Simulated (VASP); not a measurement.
Here is a VASP 6.6.1 calculation.

INCAR

```
  PREC = Accurate
  ENCUT = 520
  EDIFF = 1E-6
  ISMEAR = 0
  SIGMA = 0.01
  LREAL = F
  LASPH = T
  NELM = 100
  ALGO = Normal
  ISIF = 2
  LWAVE = F
  LCHARG = F
  GGA = PE
  NBANDS = 26
```

The input KPOINTS:

```
regular mesh
0
Gamma
  10 10 6
```

File POSCAR:

```
Si
1.0
    6.9566440635     -1.9335216858     -0.0049619774
    6.9566440635      1.9335216858     -0.0049619774
   -0.7559566346      0.0000000000      6.3198892699
Si
8
Direct
    0.0556626766      0.0556626766      0.8741223998
    0.9443373234      0.9443373234      0.1258776002
    0.5592316403      0.5592316403      0.6536355466
    0.4407683597      0.4407683597      0.3463644534
    0.2128941927      0.2128941927      0.0570665815
    0.7871058073      0.7871058073      0.9429334185
    0.7270271396      0.7270271396      0.5856010939
    0.2729728604      0.2729728604      0.4143989061
```

Potentials or basis: VASP PAW PBE potentials, release 64 (Si).

Command:

```bash
$ cat potpaw_PBE.64/Si/POTCAR > POTCAR
$ mpirun -np 1 vasp_std > vasp.out
```

(1) Estimate the largest force.

(2) Predict the band gap on the k mesh.

Answers

(1) 0.004 eV/Å.

(2) 0.29 eV (least direct gap 0.54 eV).

Time and hardware: the PBE single point behind this (8 atoms in its input) took 19 min of wall time on one MPI rank of Intel Xeon Platinum 8259CL (Skylake/Cascade Lake). The host was shared with other jobs, which can slow a run.
